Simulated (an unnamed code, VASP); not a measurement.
## One calculation of NaAl2O3, two programs

The input POSCAR:

```
NaAl2O3
1.0
    3.4862737099      0.0000000000      0.0000000000
    0.0000000000      3.4862737099      0.0000000000
    0.0000000000      0.0000000000      7.6968721416
Na Al O
1 2 3
Direct
    0.5000000000      0.5000000000      0.5269810594
    0.5000000000      0.5000000000      0.0393079377
    0.0000000000      0.0000000000      0.8321833966
    0.0000000000      0.0000000000      0.6130763889
    0.0000000000      0.5000000000      0.9421365138
    0.5000000000      0.0000000000      0.9421365138
```

The input INCAR.step1:

```
PREC = Accurate ; ENCUT = 660
ISMEAR = 0 ; SIGMA = 0.1
LREAL = F ; LASPH = T
NELM = 120 ; NBANDS = 24
GGA = PE ; ALGO = Normal
EDIFF = 1E-5 ; LWAVE = T
LCHARG = F ; GGA_COMPAT = F
```

File INCAR.step2:

```
PREC = Accurate ; ENCUT = 660
EDIFF = 1E-6 ; ISMEAR = 0
SIGMA = 0.1 ; LREAL = F
LASPH = T ; NELM = 120
ALGO = Normal ; ISIF = 2
LWAVE = F ; LCHARG = F
METAGGA = R2SCAN ; LMIXTAU = T
NBANDS = 24 ; ISTART = 1
GGA_COMPAT = F
```

Contents of KPOINTS:

```
regular mesh
0
Gamma
  10 10 4
```

Input for the unnamed code:

```yaml
crystal:
  lattice:
    - [3.4862737099, 0.0, 0.0]
    - [0.0, 3.4862737099, 0.0]
    - [0.0, 0.0, 7.6968721416]
  atoms:
    - { symbol: Na, position: [0.5, 0.5, 0.5269810594] }
    - { symbol: Al, position: [0.5, 0.5, 0.0393079377] }
    - { symbol: Al, position: [0.0, 0.0, 0.8321833966] }
    - { symbol: O, position: [0.0, 0.0, 0.6130763889] }
    - { symbol: O, position: [0.0, 0.5, 0.9421365138] }
    - { symbol: O, position: [0.5, 0.0, 0.9421365138] }
basis:
  ecutwfc: 500
kpoints:
  mp_grid: { grid: [10, 10, 4] }
hamiltonian:
  xc: r2scan
scf:
  occupations: { method: gaussian, width: 0.1 }
output:
  forces: true
  stress: true
  eigenvalues: true
```

Alike in both runs: task single point; functional r2SCAN; k mesh 10 × 10 × 4; occupations gaussian, width 0.1 eV; no spin polarisation.

|  | VASP | unnamed code |
| --- | --- | --- |
| version | VASP 6.6.1 | unnamed code |
| potentials or method | VASP PAW PBE potentials, release 64 (Na_pv, Al, O) | scalar-relativistic, plane waves, PAW |
| plane-wave cutoff (eV) | 660 | 500 |
| valence electrons in the cell | 31 | 33 |

```csv
,VASP,unnamed code,unnamed code less VASP
gap on the k mesh at the Fermi level (eV),none,none,-
pressure (GPa),-3.8,-3.4,+0.38
"traceless stress, the component that is largest in VASP (GPa)",0.97,0.70,-0.269
rms of the force components (eV/Å),0.133,0.141,+0.0086
```

VASP's potentials were made for PBE, not for r2SCAN. Atom by atom the forces differ by 0.039 eV/Å (rms over components). A gap of «none» marks a metal or a gap that the smearing closes. VASP's potentials hold 31 valence electrons a cell and the unnamed code's 33, so a difference there can come from the potentials and not from the codes.

Run times:

- unnamed code: 67 s of wall time on 1 thread of an Arm Neoverse N1, started by `dft run input.yaml --threads 1 --pin off --max-ram 2560MiB --backend cpu --events-out ev --progress --plain --runs-dir out`.

Each run was timed once on a shared host, so it is rough. A time includes anything else that the run computed. The unnamed code was a development build. These times show the scale of the cost.
